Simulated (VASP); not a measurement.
# Si (I4_1/amd) in VASP: further runs, part 2 of 2

VASP 6.6.1. Earlier steps stand in the parts before.

**4. Relaxation of the atoms, PBE (strained cell)**

INCAR

```
SYSTEM = Si
PREC = Accurate ; ENCUT = 450
EDIFF = 1E-7 ; ISMEAR = 0
SIGMA = 0.02 ; LREAL = .False.
LASPH = .True. ; NELM = 120
ALGO = Normal ; ISIF = 2
LWAVE = .False. ; LCHARG = .False.
GGA = PE ; IBRION = 2
NSW = 60 ; EDIFFG = -0.002
GGA_COMPAT = .False. ; NELMIN = 4
```

KPOINTS

```
regular mesh
0
Gamma
  8 8 8
  0 0 0
```

POSCAR

```
Si
1.0
    0.0000000000      2.7625137322      2.7187511385
    2.7625137322      0.0000000000      2.7187511385
    2.7625137322      2.7625137322      0.0000000000
Si
2
Direct
    0.0000000000      0.0000000000      0.0000000000
    0.2500000000      0.2500000000      0.2500000000
```

Potentials or basis: VASP PAW PBE potentials, release 64 (Si).

On the command line:

```sh
> cat potpaw_PBE.64/Si/POTCAR > POTCAR
> mpirun -np 1 vasp_std > vasp.out
```

OUTCAR:

```text
SYSTEM = Si
   PREC = Accurate
   ENCUT = 450
   EDIFF = 1E-7
   ISMEAR = 0
   LREAL = .False.
   LASPH = .True.
   NELM = 120
   ISIF = 2
   GGA = PE
   IBRION = 2
   NSW = 60
   EDIFFG = -0.002
   NELMIN = 4

 ion  position               nearest neighbor table
   1  0.000  0.000  0.000-   2 2.38   2 2.38   2 2.38   2 2.38
   2  0.250  0.250  0.250-   1 2.38   1 2.38   1 2.38   1 2.38

  LATTYP: Found a body centered tetragonal cell.
 ALAT       =     3.9067843863
 C/A-ratio  =     1.3918101792

  Lattice vectors:

 A1 = (   0.0000000000,  -2.7625137322,  -2.7187511385)
 A2 = (   0.0000000000,   2.7625137322,  -2.7187511385)
 A3 = (   2.7625137322,   0.0000000000,   2.7187511385)

Analysis of symmetry for initial positions (statically):
=====================================================================
 Subroutine PRICEL returns:
 Original cell was already a primitive cell.

 Routine SETGRP: Setting up the symmetry group for a
 body centered tetragonal supercell.

 Subroutine GETGRP returns: Found 16 space group operations
 (whereof  8 operations were pure point group operations)
 out of a pool of 16 trial point group operations.

The static configuration has the point symmetry D_2d.
 The point group associated with its full space group is D_4h.

Analysis of symmetry for dynamics (positions and initial velocities):
=====================================================================
 Subroutine PRICEL returns:
 Original cell was already a primitive cell.

 Routine SETGRP: Setting up the symmetry group for a
 body centered tetragonal supercell.

 Subroutine GETGRP returns: Found 16 space group operations
 (whereof  8 operations were pure point group operations)
 out of a pool of 16 trial point group operations.

The dynamic configuration has the point symmetry D_2d.
 The point group associated with its full space group is D_4h.

 Subroutine INISYM returns: Found 16 space group operations
 (whereof  8 operations are pure point group operations),
 and found     1 'primitive' translations

----------------------------------------------------------------------------------------

                                     Primitive cell

  volume of cell :      41.4962

  direct lattice vectors                    reciprocal lattice vectors
     0.000000000  2.762513732  2.718751139    -0.180994575  0.180994575  0.183907969
     2.762513732  0.000000000  2.718751139     0.180994575 -0.180994575  0.183907969
     2.762513732  2.762513732  0.000000000     0.180994575  0.180994575 -0.183907969

  length of vectors
     3.875963090  3.875963090  3.906784386     0.315182826  0.315182826  0.315182826

  position of ions in fractional coordinates (direct lattice)
     0.000000000  0.000000000  0.000000000
     0.250000000  0.250000000  0.250000000

  ion indices of the primitive-cell ions
   primitive index   ion index
                 1           1
                 2           2

----------------------------------------------------------------------------------------

 KPOINTS: regular mesh

Automatic generation of k-mesh.
 Grid dimensions read from file:
 generate k-points for:    8    8    8

[... 22 lines left out ...]
  0.250000 -0.000000  0.000000      8.000000
  0.375000 -0.000000  0.000000      8.000000
  0.500000 -0.000000  0.000000      4.000000
  0.125000  0.125000  0.000000      2.000000
[... 16 lines left out ...]
  0.250000  0.000000  0.125000     16.000000
  0.375000 -0.000000  0.125000     16.000000
 [... further k-points ...]
   k-points           NKPTS =     59   k-points in BZ     NKDIM =     59   number of bands    NBANDS=      8
   number of dos      NEDOS =    301   number of ions     NIONS =      2
   total plane-waves  NPLWV =  21952
   dimension x,y,z NGX =    28 NGY =   28 NGZ =   28
   dimension x,y,z NGXF=    56 NGYF=   56 NGZF=   56
   ions per type =               2
   NGX,Y,Z   is equivalent  to a cutoff of  12.01, 12.01, 11.91 a.u.
   NGXF,Y,Z  is equivalent  to a cutoff of  24.02, 24.02, 23.83 a.u.
 SYSTEM =  Si
   PREC   = accura    normal or accurate (medium, high low for compatibility)
   ISTART =      0    job   : 0-new  1-cont  2-samecut
   ICHARG =      2    charge: 1-file 2-atom 10-const
   ISPIN  =      1    spin polarized calculation?
   LNONCOLLINEAR =      F non collinear calculations
   LSORBIT =      F    spin-orbit coupling
   LASPH  =      T    aspherical Exc in radial PAW
   ENCUT  =  450.0 eV  33.07 Ry    5.75 a.u.   6.70  6.70  6.76*2*pi/ulx,y,z
   NELM   =    120;   NELMIN=  4; NELMDL= -5     # of ELM steps
   EDIFF  = 0.1E-06   stopping-criterion for ELM
   LREAL  =      F    real-space projection
   EDIFFG = -.2E-02   stopping-criterion for IOM
   NSW    =     60    number of steps for IOM
   IBRION =      2    ionic relax: 0-MD 1-quasi-New 2-CG
   NFREE  =      1    steps in history (QN), initial steepest desc. (CG)
   ISIF   =      2    stress and relaxation
   ISYM   =      2    0-nonsym 1-usesym 2-fastsym
   POTIM  = 0.5000    time-step for ionic-motion
   TEBEG  =    0.0;   TEEND  =   0.0 temperature during run
   PSTRESS=    0.0 pullay stress
   NELECT =       8.0000    total number of electrons
   NUPDOWN=      -1.0000    fix difference up-down
   EMIN   =  10.00;   EMAX   =-10.00  energy-range for DOS
   EFERMI =   0.00;   METHOD = LEGACY
   ISMEAR =     0;   SIGMA  =   0.02  broadening in eV -4-tet -1-fermi 0-gaus
   EFERMI_NEDOS =   21; number of points for ismear=-14 and -15
   IALGO  =     38    algorithm
   IMIX   =      4    mixing-type and parameters
     AMIX     =   0.40;   BMIX     =  1.00
     AMIX_MAG =   1.60;   BMIX_MAG =  1.00
  volume/ion in A,a.u.               =      20.75       140.02
  Fermi-wavevector in a.u.,A,eV,Ry     =   0.945733  1.787177 12.169209  0.894412
  Thomas-Fermi vector in A             =   2.073663
   LORBIT       =      0    0 simple, 1 ext, 2 COOP (PROOUT), +10 PAW based schemes
   GGA     = PE    functional components
   LHFCALC =     F    Hartree Fock is set to
   AEXX    =    0.0000 exact exchange contribution
   IVDW    =     0    specifies the selected vdW correction
   LEPSILON=     F    determine dielectric tensor
   LRPA    =     F    only Hartree local field effects (RPA)
 conjugate gradient relaxation of ions
 non-spin polarized calculation
 Gauss-broadening in eV      SIGMA  =   0.02
  energy-cutoff  :      450.00
  volume of cell :       41.50
 maximum number of plane-waves:       925
   NGX = 13   NGY = 13   NGZ = 13

 number of electron       8.0000000 magnetization

 Free energy of the ion-electron system (eV)
  ---------------------------------------------------
  ext. energy  EPLUGINS =         0.00000000
  ---------------------------------------------------
  free energy    TOTEN  =       -10.84160757 eV

  energy without entropy =      -10.84160757  energy(sigma->0) =      -10.84160757

 E-fermi :   5.6224     XC(G=0):  -9.2693

 val. band max:        5.5449993811   @ k =   0.0000   0.0000   0.0000
 cond. band min:       6.0514707665   @ k =   0.3750   0.3750   0.0000
 fundamental gap:      0.5064713854
 Fermi energy:         5.6223573702

 k-point     1 :       0.0000    0.0000    0.0000
  band No.  band energies     occupation
      1      -6.2435      2.00000
      2       5.4363      2.00000
      3       5.4363      2.00000
      4       5.5450      2.00000
      5       7.9835      0.00000
      6       8.0432      0.00000
      7       8.0432      0.00000
      8       8.4361      0.00000
[... 243 lines left out ...]
 k-point    24 :       0.3750   -0.0000    0.1250
  band No.  band energies     occupation
      1      -4.7436      2.00000
      2       0.2848      2.00000
      3       3.6458      2.00000
      4       3.9783      2.00000
      5       7.7148      0.00000
      6       8.9812      0.00000
      7       9.9277      0.00000
      8      10.9291      0.00000

 [... further k-points ...]

------------------------ aborting loop because EDIFF is reached ----------------------------------------

  FORCE on cell =-STRESS in cart. coord.  units (eV):
  Direction    XX          YY          ZZ          XY          YZ          ZX
  --------------------------------------------------------------------------------------
  -------------------------------------------------------------------------------------
  Total       -0.4614269     -0.4614269     -0.0731485      0.0000000      0.0000000     -0.0000000
  in kB      -17.8157924    -17.8157924     -2.8242806      0.0000000      0.0000000     -0.0000000
  external PRESSURE =     -12.8186218 kB  Pullay stress =       0.0000000 kB

 VOLUME and BASIS-vectors are now :
 -----------------------------------------------------------------------------
  energy-cutoff  :      450.00
  volume of cell :       41.50
      direct lattice vectors                 reciprocal lattice vectors
     0.000000000  2.762513732  2.718751139    -0.180994575  0.180994575  0.183907969
     2.762513732  0.000000000  2.718751139     0.180994575 -0.180994575  0.183907969
     2.762513732  2.762513732  0.000000000     0.180994575  0.180994575 -0.183907969

 POSITION                                       TOTAL-FORCE (eV/Angst)
 -----------------------------------------------------------------------------------
      0.00000      0.00000      0.00000         0.000000      0.000000      0.000000
      1.38126      1.38126      1.35938        -0.000000     -0.000000     -0.000000
 -----------------------------------------------------------------------------------
    total drift:                                0.000000      0.000000     -0.000000

  FREE ENERGIE OF THE ION-ELECTRON SYSTEM (eV)
  ---------------------------------------------------
  free  energy   TOTEN  =       -10.8416075654 eV

  energy  without entropy=      -10.8416075654  energy(sigma->0) =      -10.84160757

 reached required accuracy - stopping structural energy minimisation
```

It took 14 s on 1 thread of Intel Xeon 8481C, shared host; peak memory 0.15 GiB.

What came out:

| Quantity | Value |
| --- | --- |
| Free energy | -10.8416 eV |
| Pressure after relaxing | -1.3 GPa |
| Band gap on the k mesh | 0.51 eV (least direct gap 2.44 eV) |

Stress tensor (GPa, compression positive):
```
-1.78  0.00  0.00
 0.00 -1.78  0.00
 0.00  0.00 -0.28
```

Final structure:
```
CELL_PARAMETERS angstrom
0.00000 2.76251 2.71875
2.76251 0.00000 2.71875
2.76251 2.76251 0.00000
ATOMIC_POSITIONS crystal
Si 0.00000 0.00000 0.00000
Si 0.25000 0.25000 0.25000
```

Levels at points of the mesh, in eV from the valence-band top:
| k point | band 1 | band 2 | band 3 | band 4 | band 5 | band 6 | band 7 | band 8 |
| --- | --- | --- | --- | --- | --- | --- | --- | --- |
| (0.00, 0.00, 0.00) | -11.79 | -0.11 | -0.11 | 0.00 | 2.44 | 2.50 | 2.50 | 2.89 |
| (0.50, 0.00, 0.00) | -9.55 | -6.87 | -1.31 | -1.17 | 1.33 | 3.22 | 3.35 | 7.61 |
| (0.50, 0.50, 0.00) | -7.71 | -7.71 | -2.91 | -2.91 | 0.62 | 0.62 | 9.72 | 9.72 |
| (0.50, 0.00, 0.50) | -7.80 | -7.80 | -2.79 | -2.79 | 0.75 | 0.75 | 9.71 | 9.71 |

Caveat: the cell differs from its parent crystal (strained cell). A k mesh can miss the band edges.

**5. The runs side by side**

```tsv
task	cell	cutoff (eV)	smearing	gap on the mesh (eV)	pressure (GPa)
single point	a = 3.873, b = 3.873, c = 3.907 Å, angles 59.7, 59.7, 60.6°, 2 atoms	500	gaussian 0.02 eV	0.49	-1.2
single point	a = 3.873, b = 3.873, c = 3.907 Å, angles 59.7, 59.7, 60.6°, 2 atoms	500	gaussian 0.01 eV	0.49	-1.2
relaxation of the atoms	atoms relaxed from a = 3.876, b = 3.876, c = 3.907 Å, angles 59.7, 59.7, 60.5°, 2 atoms	450	gaussian 0.02 eV	0.51	-1.3
```

Alike in all rows: level PBE; potentials or basis VASP PAW PBE potentials, release 64 (Si); no spin polarisation; k mesh 8 × 8 × 8.

Absolute energies hang on the potentials; compare differences alone.
